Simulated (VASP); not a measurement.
A run of VASP 6.6.1 is set up as follows.

INCAR

```
PREC = Accurate
ENCUT = 600
EDIFF = 1E-6
ISMEAR = -1
SIGMA = 0.1
LREAL = False
LASPH = True
NELM = 100
ALGO = Normal
ISIF = 3
LWAVE = False
LCHARG = False
GGA = PE
IBRION = 2
NSW = 60
EDIFFG = -0.005
PSTRESS = 2000.0
```

Contents of KPOINTS:

```
regular mesh
0
Gamma
  17 17 9
```

POSCAR

```
Zr
1.0
    2.5413186285      0.0000000000      0.0000000000
   -1.2706593142      2.2008464914      0.0000000000
    0.0000000000      0.0000000000      4.1169361781
Zr
2
Direct
    0.3333333333      0.6666666667      0.2500000000
    0.6666666667      0.3333333333      0.7500000000
```

Potentials or basis: VASP PAW PBE potentials, release 64 (Zr_sv).

Launch:

```bash
$ cat potpaw_PBE.64/Zr_sv/POTCAR > POTCAR
$ mpirun -np 1 vasp_std > vasp.out
```

(1) What does it give for the space group after relaxing (to 0.1 Å)?

(2) What does it give for the relaxed volume?

(3) What does it give for the band gap on the k mesh?

Answers

(1) P6_3/mmc (No. 194).

(2) 11.61 Å³/atom.

(3) zero (bands 12 and 13 overlap by 1.72 eV).

Caveat: the cell is relaxed towards a set pressure, so the run minimises the enthalpy, not the energy.

Timing: the PBE cell relaxation behind this (2 atoms in its input) took 3.4 min of wall time on one MPI rank of Intel Xeon Platinum 8488C (Sapphire Rapids). The host was shared with other jobs.
